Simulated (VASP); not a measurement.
# CsPbCl3 (Pm-3m) in VASP: further runs, part 2 of 2

VASP 6.6.1. Earlier steps stand in the parts before.

## (3) Relaxation of cell and atoms, PBEsol

This run uses another cell than the first one, of 35.22 Å³/atom, 0.993 times its volume.

INCAR

```
ALGO = Normal ; EDIFF = 1E-6
EDIFFG = -0.005 ; ENCUT = 600
GGA = PS ; IBRION = 2
ISIF = 3 ; ISMEAR = 0
LASPH = True ; LCHARG = False
LREAL = False ; LWAVE = False
NELM = 100 ; NSW = 80
PREC = Accurate ; SIGMA = 0.01
```

KPOINTS

```
k-points
0
Gamma
  6 6 6
```

POSCAR

```
CsPbCl3
1.0
    5.6050000000      0.0000000000      0.0000000000
    0.0000000000      5.6050000000      0.0000000000
    0.0000000000      0.0000000000      5.6050000000
Cs Pb Cl
1 1 3
Direct
    0.5000000000      0.5000000000      0.5000000000
    0.0000000000      0.0000000000      0.0000000000
    0.5000000000      0.0000000000      0.0000000000
    0.0000000000      0.5000000000      0.0000000000
    0.0000000000      0.0000000000      0.5000000000
```

Potentials or basis: VASP PAW PBE potentials, release 64 (Cs_sv, Pb_d, Cl).

Command:

```
> cat potpaw_PBE.64/Cs_sv/POTCAR potpaw_PBE.64/Pb_d/POTCAR potpaw_PBE.64/Cl/POTCAR > POTCAR
> mpirun -np 1 vasp_std > vasp.out
```

OUTCAR:

```text
EDIFF = 1E-6
   EDIFFG = -0.005
   ENCUT = 600
   GGA = PS
   IBRION = 2
   ISIF = 3
   ISMEAR = 0
   LASPH = True
   LREAL = False
   NELM = 100
   NSW = 80
   PREC = Accurate

 ion  position               nearest neighbor table
   1  0.500  0.500  0.500-
   2  0.000  0.000  0.000-   3 2.80   4 2.80   5 2.80   5 2.80   4 2.80   3 2.80
   3  0.500  0.000  0.000-   2 2.80   2 2.80
   4  0.000  0.500  0.000-   2 2.80   2 2.80
   5  0.000  0.000  0.500-   2 2.80   2 2.80

  LATTYP: Found a simple cubic cell.
 ALAT       =     5.6050000000

  Lattice vectors:

 A1 = (   5.6050000000,   0.0000000000,   0.0000000000)
 A2 = (   0.0000000000,   5.6050000000,   0.0000000000)
 A3 = (   0.0000000000,   0.0000000000,   5.6050000000)

[... 184 lines left out ...]
  -------------------------------------------------------------------------------------
  Total        0.2036891      0.2036891      0.2036891     -0.0000000      0.0000000     -0.0000000
  in kB        1.8533251      1.8533251      1.8533251     -0.0000000      0.0000000     -0.0000000
  external PRESSURE =       1.8533251 kB  Pullay stress =       0.0000000 kB
[... 65 lines left out ...]
--------------------------------------- Ionic step        3  -------------------------------------------

 number of electron      43.9999993 magnetization

 Free energy of the ion-electron system (eV)
  ---------------------------------------------------
  ext. energy  EPLUGINS =         0.00000000
  ---------------------------------------------------
  free energy    TOTEN  =       -18.38274945 eV

  energy without entropy =      -18.38274945  energy(sigma->0) =      -18.38274945

 E-fermi :   1.7481     XC(G=0):  -7.9777

 val. band max:        1.6226839914   @ k =   0.5000   0.5000   0.5000
 cond. band min:       3.4609060062   @ k =   0.5000   0.5000   0.5000
 fundamental gap:      1.8382220148
 Fermi energy:         1.7480520360

 k-point     1 :       0.0000    0.0000    0.0000
  band No.  band energies     occupation
      1     -19.6863      2.00000
      2     -15.1142      2.00000
      3     -15.1142      2.00000
      4     -14.8695      2.00000
      5     -14.8695      2.00000
      6     -14.8695      2.00000
[... 601 lines left out ...]
  FREE ENERGIE OF THE ION-ELECTRON SYSTEM (eV)
  ---------------------------------------------------
  free  energy   TOTEN  =       -18.3827494456 eV

  energy  without entropy=      -18.3827494456  energy(sigma->0) =      -18.38274945

 reached required accuracy - stopping structural energy minimisation
```

CONTCAR:

```text
CsPbCl3
   1.00000000000000
     5.6181874702992758   -0.0000000000000000   -0.0000000000000000
    -0.0000000000000000    5.6181874702992758    0.0000000000000000
    -0.0000000000000000    0.0000000000000000    5.6181874702992758
  Cs              Pb              Cl
     1     1     3
Direct
     0.5000000000000000    0.5000000000000000    0.5000000000000000
     0.0000000000000000    0.0000000000000000    0.0000000000000000
     0.5000000000000000    0.0000000000000000    0.0000000000000000
     0.0000000000000000    0.5000000000000000    0.0000000000000000
     0.0000000000000000    0.0000000000000000    0.5000000000000000

  0.00000000E+00  0.00000000E+00  0.00000000E+00
  0.00000000E+00  0.00000000E+00  0.00000000E+00
  0.00000000E+00  0.00000000E+00  0.00000000E+00
  0.00000000E+00  0.00000000E+00  0.00000000E+00
  0.00000000E+00  0.00000000E+00  0.00000000E+00
```

Wall time 2.8 min (1 thread of AMD EPYC 9R14 (Zen 4), shared host); peak memory 0.37 GiB.

Results:

* Free energy: -18.3827 eV
* Relaxed volume: 35.47 Å³/atom
* Relaxed cell: a = 5.618 Å, b = 5.618 Å, c = 5.618 Å, α = 90.00°, β = 90.00°, γ = 90.00°
* Space group after relaxing (to 0.05 Å): Pm-3m (No. 221)
* Energy gained by relaxing: 0.2 meV/atom
* Ionic steps: 3
* Pressure after relaxing: 0.0 GPa
* Band gap on the k mesh: 1.84 eV, direct

Step by step:
| step | energy change (eV) | largest force (eV/Å) | pressure (GPa) | volume (Å³) |
| --- | --- | --- | --- | --- |
| 1 | 0.0000 | 0.0000 | 0.19 | 176.09 |
| 2 | -0.0008 | 0.0000 | 0.04 | 177.13 |
| 3 | -0.0008 | 0.0000 | 0.01 | 177.33 |

Final structure:
```yaml
crystal:
  lattice:
    - [5.61819, 0.00000, 0.00000]
    - [0.00000, 5.61819, 0.00000]
    - [0.00000, 0.00000, 5.61819]
  atoms:
    - { symbol: Cs, position: [0.50000, 0.50000, 0.50000] }
    - { symbol: Pb, position: [0.00000, 0.00000, 0.00000] }
    - { symbol: Cl, position: [0.50000, 0.00000, 0.00000] }
    - { symbol: Cl, position: [0.00000, 0.50000, 0.00000] }
    - { symbol: Cl, position: [0.00000, 0.00000, 0.50000] }
```

Caveat: the PAW data sets were made with another functional, which shifts forces and pressure a little; spin-orbit coupling is left out, which moves the levels of the heavy elements.

## (4) Single point, LDA

INCAR

```
SYSTEM = CsPbCl3
PREC = Accurate
ENCUT = 520
EDIFF = 1E-6
ISMEAR = 0
SIGMA = 0.01
LREAL = .False.
LASPH = .True.
NELM = 100
ALGO = Normal
ISIF = 2
LWAVE = .False.
LCHARG = .False.
NBANDS = 30
```

KPOINTS

```
regular mesh
0
Gamma
  6 6 6
  0 0 0
```

POSCAR: that of step 3 with these lines changed.

```diff
@@ -2,5 +2,5 @@
 1.0
-    5.6050000000      0.0000000000      0.0000000000
-    0.0000000000      5.6050000000      0.0000000000
-    0.0000000000      0.0000000000      5.6050000000
+    5.6186547203      0.0000000000      0.0000000000
+    0.0000000000      5.6186547203      0.0000000000
+    0.0000000000      0.0000000000      5.6186547203
 Cs Pb Cl
```

Potentials or basis: VASP PAW LDA potentials, release 64 (Cs_sv, Pb_d, Cl).

Command:

```
> cat potpaw_LDA.64/Cs_sv/POTCAR potpaw_LDA.64/Pb_d/POTCAR potpaw_LDA.64/Cl/POTCAR > POTCAR
> mpirun -np 1 vasp_std > vasp.out
```

Wall time 66 s (1 thread of AMD EPYC 9R14 (Zen 4), shared host); peak memory 0.24 GiB.

It converged, with:

- Free energy: -19.3921 eV
- Pressure: -1.4 GPa
- Band gap on the k mesh: 1.74 eV, direct

Levels at points of the mesh, in eV from the valence-band top:
```
           k point  band 20  band 21  band 22  band 23  band 24  band 25
(0.00, 0.00, 0.00)    -2.46    -2.46    -2.46     3.00     4.06     4.06
(0.50, 0.00, 0.00)    -2.57    -2.57    -1.66     2.87     4.41     5.00
(0.50, 0.50, 0.00)    -2.70    -2.14    -0.80     2.35     2.35     4.77
(0.50, 0.50, 0.50)    -2.13    -2.13     0.00     1.74     1.74     1.74
```

Caveat: spin-orbit coupling is left out, which moves the levels of the heavy elements.

## (5) Summary

```csv
task,level,potentials or basis,cell,cutoff (eV),gap on the mesh (eV),pressure (GPa)
single point,PBEsol,"VASP PAW PBE potentials, release 64 (Cs_sv, Pb_d, Cl)","a = 5.619 Å, 5 atoms",520,1.84,0.0
relaxation of cell and atoms,PBEsol,"VASP PAW PBE potentials, release 64 (Cs_sv, Pb_d, Cl)","relaxed from a = 5.605 Å, 5 atoms",600,1.84,0.0
single point,LDA,"VASP PAW LDA potentials, release 64 (Cs_sv, Pb_d, Cl)","a = 5.619 Å, 5 atoms",520,1.74,-1.4
```

Alike in all rows: no spin polarisation; k mesh 6 × 6 × 6; smearing gaussian 0.01 eV.

Caveats: spin-orbit coupling is left out, which moves the levels of the heavy elements; the PAW data sets were made with another functional, which shifts forces and pressure a little (some runs).

Absolute energies hang on the potentials; compare differences alone.
